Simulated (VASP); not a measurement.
Runs of VASP 6.6.1 on Si. The structure is cubic, space group Ia-3 (No. 206). Conventional cell: a = 6.622 Å, b = 6.622 Å, c = 6.622 Å, α = 90.00°, β = 90.00°, γ = 90.00°. Si (site symmetry 3) has 4 Si at 2.36 to 2.38 Å within 3.1 Å. 

```tsv
k mesh	smearing	gap on the mesh (eV)	pressure (GPa)	largest force (eV/Å)
4 × 4 × 4	gaussian 0.4 eV	none	0.9	0.15
4 × 4 × 4, shifted	gaussian 0.1 eV	(a)	0.9	0.21
4 × 4 × 4	gaussian 0.2 eV	none	0.9	0.17
4 × 4 × 4	gaussian 0.05 eV	none	0.9	0.17
6 × 6 × 6, shifted	gaussian 0.1 eV	none	0.9	0.16
4 × 4 × 4	gaussian 0.01 eV	none	0.9	0.17
2 × 2 × 2, shifted	gaussian 0.1 eV	0.99	-0.7	0.13
```

Alike in all rows: task single point; level PBE; potentials or basis VASP PAW PBE potentials, release 64 (Si); no spin polarisation; cell as given; cutoff (eV) 500.

Question: Estimate the missing entries.

Answer: (a) 0.08.

Caveats: some runs use coarse meshes; semilocal functionals underestimate gaps, and a narrow one can read as zero (at least some runs); a shifted mesh leaves out Γ, where band edges can lie (at least some runs); so wide a smearing shifts energies and pressures (at least some runs).

A k mesh can miss the band edges.

A gap of «none» marks levels without a gap at the run's occupations.

Cost: 7 timed runs behind this (PBE single point; inputs of 8 atoms) needed 8.7 to 31 s of wall time each (median 18 s), on one MPI rank of Intel Xeon 6975P-C (Granite Rapids). Launch command: `mpirun -np 1 vasp_std > vasp.out`. The hosts were shared with other jobs.
